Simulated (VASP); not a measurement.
A run of VASP 6.6.1:

Contents of POSCAR:

```
Mg
1.0
   14.0000000000      0.0000000000      0.0000000000
    0.0000000000     14.4000000000      0.0000000000
    0.0000000000      0.0000000000     14.8000000000
Mg
1
Direct
    0.5000000000      0.5000000000      0.5000000000
```

File INCAR.step1:

```
PREC     = Accurate       # precision mode
ENCUT    = 520            # plane-wave cutoff, eV
EDIFF    = 1E-5           # SCF threshold, eV
ISMEAR   = -1             # smearing method
SIGMA    = 0.01           # smearing width, eV
LREAL    = F              # projectors in reciprocal space
LASPH    = T              # aspherical terms in the spheres
NELM     = 150            # most SCF steps
ALGO     = Normal         # electronic algorithm
ISIF     = 2              # what is computed and relaxed
LWAVE    = T              # write WAVECAR
LCHARG   = F              # write CHGCAR
ISPIN    = 2              # spin polarisation
MAGMOM   = 0.01           # initial moments
LORBIT   = 11             # projections on sites
NBANDS   = 11             # bands
GGA      = PE             # functional
ISYM     = 0
```

The input INCAR.step2:

```
PREC     = Accurate       # precision mode
ENCUT    = 520            # plane-wave cutoff, eV
EDIFF    = 1E-6           # SCF threshold, eV
ISMEAR   = -1             # smearing method
SIGMA    = 0.01           # smearing width, eV
LREAL    = F              # projectors in reciprocal space
LASPH    = T              # aspherical terms in the spheres
NELM     = 150            # most SCF steps
ALGO     = Normal         # electronic algorithm
ISIF     = 2              # what is computed and relaxed
LWAVE    = F              # write WAVECAR
LCHARG   = F              # write CHGCAR
ISPIN    = 2              # spin polarisation
MAGMOM   = 0.01           # initial moments
LORBIT   = 11             # projections on sites
METAGGA  = R2SCAN         # meta-GGA
LHFCALC  = T              # exact exchange
AEXX     = 0.25           # exact-exchange fraction
LMIXTAU  = T            
PRECFOCK = Normal       
NBANDS   = 11             # bands
ISTART   = 1            
ISYM     = 0
```

The input KPOINTS:

```
Automatic mesh
0
Gamma
  1 1 1
```

Potentials or basis: VASP PAW PBE potentials, release 64 (Mg).

Command:

```sh
$ cat potpaw_PBE.64/Mg/POTCAR > POTCAR
$ cp INCAR.step1 INCAR
$ mpirun -np 1 vasp_gam > vasp.out
$ cp INCAR.step2 INCAR
$ mpirun -np 1 vasp_gam > vasp.out
```

Hardware: 1 thread of AMD EPYC 7R13 Processor (Zen 3) (shared host).

**Question.** How long does it take, and how much memory?

**Answer.** Run time: 11 min on 1 thread of AMD EPYC 7R13 Processor (Zen 3), with other jobs on the host, peak memory 3.4 GiB. Counts: k points 1.
